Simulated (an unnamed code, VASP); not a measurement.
Given: the input of a run of the unnamed code on Sb.

Contents of input.yaml:

```yaml
crystal:
  lattice:
    - [2.1542, 1.2437279499, 3.758]
    - [-2.1542, 1.2437279499, 3.758]
    - [0.0, -2.4874558998, 3.758]
  atoms:
    - { symbol: Sb, position: [0.76651, 0.76651, 0.76651] }
    - { symbol: Sb, position: [0.23349, 0.23349, 0.23349] }
hamiltonian:
  xc: pbe
  pseudopotentials: { kind: paw }
  dispersion: d3bj
kpoints:
  mp_grid: { grid: [8, 8, 8] }
scf:
  occupations: { method: fermi_dirac, width: 0.05 }
output:
  forces: true
  stress: true
relax:
  f_tol: 0.01
  max_steps: 40
  cell: { stress_tol: 0.05 }
```

Potentials or basis: unnamed-code PAW.

Launch:

```sh
$ dft run input.yaml --threads 2 --pin off --max-ram 5120MiB --backend cpu --events-out ev --progress --plain --runs-dir out
```

Translate it to VASP 6.6.1. Potentials there: VASP PAW PBE potentials, release 64 (Sb).

As run (the cutoff follows the program's own potentials):

INCAR

```
PREC = Accurate
ENCUT = 600
EDIFF = 1E-6
ISMEAR = -1
SIGMA = 0.05
LREAL = F
LASPH = T
NELM = 60
ALGO = Normal
ISIF = 3
LWAVE = F
LCHARG = F
GGA = PE
IVDW = 12
IBRION = 2
NSW = 60
EDIFFG = -0.01
```

File KPOINTS:

```
Automatic mesh
0
Gamma
  8 8 8
```

File POSCAR:

```
Sb
1.0
    2.1542000000      1.2437279499      3.7580000000
   -2.1542000000      1.2437279499      3.7580000000
    0.0000000000     -2.4874558998      3.7580000000
Sb
2
Direct
    0.7665100000      0.7665100000      0.7665100000
    0.2334900000      0.2334900000      0.2334900000
```

Potentials or basis: VASP PAW PBE potentials, release 64 (Sb).

Run with:

```console
$ cat potpaw_PBE.64/Sb/POTCAR > POTCAR
$ mpirun -np 1 vasp_std > vasp.out
```

Both were run:

|  | VASP | unnamed code | unnamed code less VASP |
| --- | --- | --- | --- |
| relaxed volume (Å³/atom) | 29.76 | 29.80 | +0.036 |
| relaxed length of the cell vector where the two differ most in proportion (Å) | 4.442 | 4.445 | +0.0027 |

VASP's potentials hold 10 valence electrons a cell and the unnamed code's 30, so a difference there can come from the potentials and not from the codes.

Neither program's run includes spin-orbit coupling. Noted on the unnamed code's run: the plane-wave basis is chosen anew once the cell has moved, so the energies of steps on either side of that aren't comparable.

Cost of the runs:

- unnamed code: 6.4 s of wall time on 2 threads of an Intel Xeon Platinum 8488C (Sapphire Rapids), started by `dft run input.yaml --threads 2 --pin off --max-ram 5120MiB --backend cpu --events-out ev --progress --plain --runs-dir out`.

Each time is that of a single run on a shared host, so it is rough. The unnamed code's time covers its whole relaxation, of 5 steps. The unnamed code was a development build. These times show the scale of the cost.
